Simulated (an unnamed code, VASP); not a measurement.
BaF2: VASP beside the unnamed code

INCAR

```
PREC = Accurate ; ENCUT = 600
EDIFF = 1E-6 ; ISMEAR = -1
SIGMA = 0.02 ; LREAL = False
LASPH = True ; NELM = 120
ALGO = Normal ; ISIF = 2
LWAVE = False ; LCHARG = True
GGA = PE ; LELF = True
LVHAR = True ; NBANDS = 19
GGA_COMPAT = False
```

The input KPOINTS:

```
regular mesh
0
Gamma
  8 8 8
```

POSCAR

```
BaF2
1.0
    0.0000000000      3.0661921341      3.0661921341
    3.0661921341      0.0000000000      3.0661921341
    3.0661921341      3.0661921341      0.0000000000
Ba F
1 2
Direct
    0.0000000000      0.0000000000      0.0000000000
    0.2500000000      0.2500000000      0.2500000000
    0.7500000000      0.7500000000      0.7500000000
```

Input for the unnamed code:

```yaml
crystal:
  lattice:
    - [0.0, 3.0661921341, 3.0661921341]
    - [3.0661921341, 0.0, 3.0661921341]
    - [3.0661921341, 3.0661921341, 0.0]
  atoms:
    - { symbol: Ba, position: [0.0, 0.0, 0.0] }
    - { symbol: F, position: [0.25, 0.25, 0.25] }
    - { symbol: F, position: [0.75, 0.75, 0.75] }
kpoints:
  mp_grid: { grid: [8, 8, 8] }
  band_path:
    path:
      - [0.0, 0.0, 0.0]
      - [0.5, 0.0, 0.5]
      - [0.625, 0.25, 0.625]
      - [0.375, 0.375, 0.75]
      - [0.5, 0.5, 0.5]
      - [0.5, 0.25, 0.75]
      - [0.0, 0.239583, -0.239583]
    npoints: 1
hamiltonian:
  xc: pbe
scf:
  occupations: { method: fermi_dirac, width: 0.02 }
  n_extra_bands: 4
output:
  forces: true
  stress: true
  eigenvalues: true
```

Change from the starting cell: hydrostatic strain -1.0%.

Alike in both runs: task single point; functional PBE; k mesh 8 × 8 × 8; occupations fermi-dirac, width 0.02 eV; no spin polarisation.

|  | VASP | unnamed code |
| --- | --- | --- |
| version | VASP 6.6.1 | unnamed code |
| potentials or method | VASP PAW PBE potentials, release 64 (Ba_sv, F) | plane waves, PAW |
| plane-wave cutoff (eV) | 600 | 420 |
| valence electrons in the cell | 24 | 24 |

|  | VASP | unnamed code | unnamed code less VASP |
| --- | --- | --- | --- |
| gap on the k mesh at the Fermi level (eV) | 6.91 | 6.98 | +0.070 |
| pressure (GPa) | 4.6 | 3.4 | -1.18 |

Spin-orbit coupling is off throughout.

Cost of the runs:

- unnamed code: 0.92 s of wall time on 2 threads of an AMD EPYC 7R13 (Zen 3), started by `dft run input.yaml --threads 2 --pin off --max-ram 20275MiB --backend cpu --events-out ev --progress --plain --runs-dir out`.

Each time is that of a single run on a shared host, so it is rough. A time includes anything else that the run computed. The unnamed code was a development build.
